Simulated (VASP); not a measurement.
A run of VASP 6.6.1:

The input INCAR:

```
SYSTEM = MoS2
PREC = Accurate
ENCUT = 400
EDIFF = 1E-6
ISMEAR = -1
SIGMA = 0.1
LREAL = .False.
LASPH = .True.
NELM = 120
ALGO = Normal
ISIF = 2
LWAVE = .False.
LCHARG = .True.
LDIPOL = .True.
IDIPOL = 3
DIPOL = 0.5 0.5 0.500
GGA = PS
LELF = .True.
LVHAR = .True.
LVACPOTAV = .True.
NBANDS = 49
GGA_COMPAT = .False.
NELMDL = -8
```

Contents of KPOINTS:

```
Automatic mesh
0
Gamma
  6 6 1
  0 0 0
```

Contents of POSCAR:

```
MoS2
1.0
    3.2274645600      0.0000000000      0.0000000000
   -1.6137322800      2.7950663000      0.0000000000
    0.0000000000      0.0000000000     29.7140274178
Mo S
3 6
Direct
    0.0000000000      0.0000000000      0.2875591440
    0.0000000000      0.0000000000      0.5000000000
    0.0000000000      0.0000000000      0.7124408560
    0.3333333333      0.6666666667      0.2355789709
    0.6666666667      0.3333333333      0.3395393171
    0.3333333333      0.6666666667      0.4480198269
    0.6666666667      0.3333333333      0.5519801731
    0.3333333333      0.6666666667      0.6604606829
    0.6666666667      0.3333333333      0.7644210291
```

Potentials or basis: VASP PAW PBE potentials, release 64 (Mo_sv, S).

Command:

```console
$ cat potpaw_PBE.64/Mo_sv/POTCAR potpaw_PBE.64/S/POTCAR > POTCAR
$ mpirun -np 1 vasp_std > vasp.out
```

Hardware: 1 thread of Intel(R) Xeon(R) Processor (Emerald Rapids), on a shared host.

Task: How long does it take, and how much memory?

Result: It took 2.8 min on 1 thread of Intel(R) Xeon(R) Processor (Emerald Rapids), with other jobs on the host, peak memory 0.33 GiB. Counts: scf iterations 31, k points 7.
